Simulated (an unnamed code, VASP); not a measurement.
## Si3Cl2 in VASP and in the unnamed code

```xyz
10
Lattice="8.2447 0.0000 0.0277 0.0000 3.7397 0.0000 -3.7303 0.0000 9.3502" Properties=species:S:1:pos:R:3 pbc="T T T"
Si    4.5607    2.8048    7.3569
Si   -0.0463    0.9349    2.0210
Si   -0.8298    2.8048    3.5051
Si    5.3442    0.9349    5.8728
Si    5.1740    2.8048    4.3384
Si   -0.6596    0.9349    5.0395
Cl    3.5306    2.8048    3.0755
Cl    0.9838    0.9349    6.3024
Cl   -2.1288    2.8048    8.7814
Cl    6.6432    0.9349    0.5965
```

Change from the starting cell: species swapped into the Nb2Se3 type (P2_1/m, No. 11).

Alike in both runs: functional PBE; k mesh 4 × 8 × 4; occupations gaussian, width 0.1 eV; no spin polarisation.

The unnamed code relaxed the structure, and its values are those at the end. VASP's run is a single point on that final structure, the one shown.

```csv
,VASP,unnamed code
version,VASP 6.6.1,unnamed code
potentials or method,"VASP PAW PBE potentials, release 64 (Si, Cl)","scalar-relativistic, plane waves, PAW"
plane-wave cutoff (eV),500,420
valence electrons in the cell,52,52
```

|  | VASP | unnamed code | unnamed code less VASP |
| --- | --- | --- | --- |
| gap on the k mesh at the Fermi level (eV) | none | none | - |
| pressure (GPa) | -0.1 | 0.0 | +0.12 |
| rms of the force components (eV/Å) | 0.021 | 0.002 | -0.0198 |

A gap of «none» marks a metal or a gap that the smearing closes.

Run times:

|  | VASP | unnamed code |
| --- | --- | --- |
| wall time | not given | 121 s |
| run on | 1 core | 1 thread |
| processor | virtual AMD Turin | AMD EPYC 9R45 (Zen 5) |
| launch command | `mpirun -np 1 vasp_std > vasp.out` | `dft run input.yaml --threads 1 --pin off --max-ram 2560MiB --backend cpu --events-out ev --progress --plain --runs-dir out` |

Each time is that of a single run on a host shared with other jobs, which can slow it. The unnamed code's time covers its whole relaxation, of 8 steps. The unnamed code was a development build.
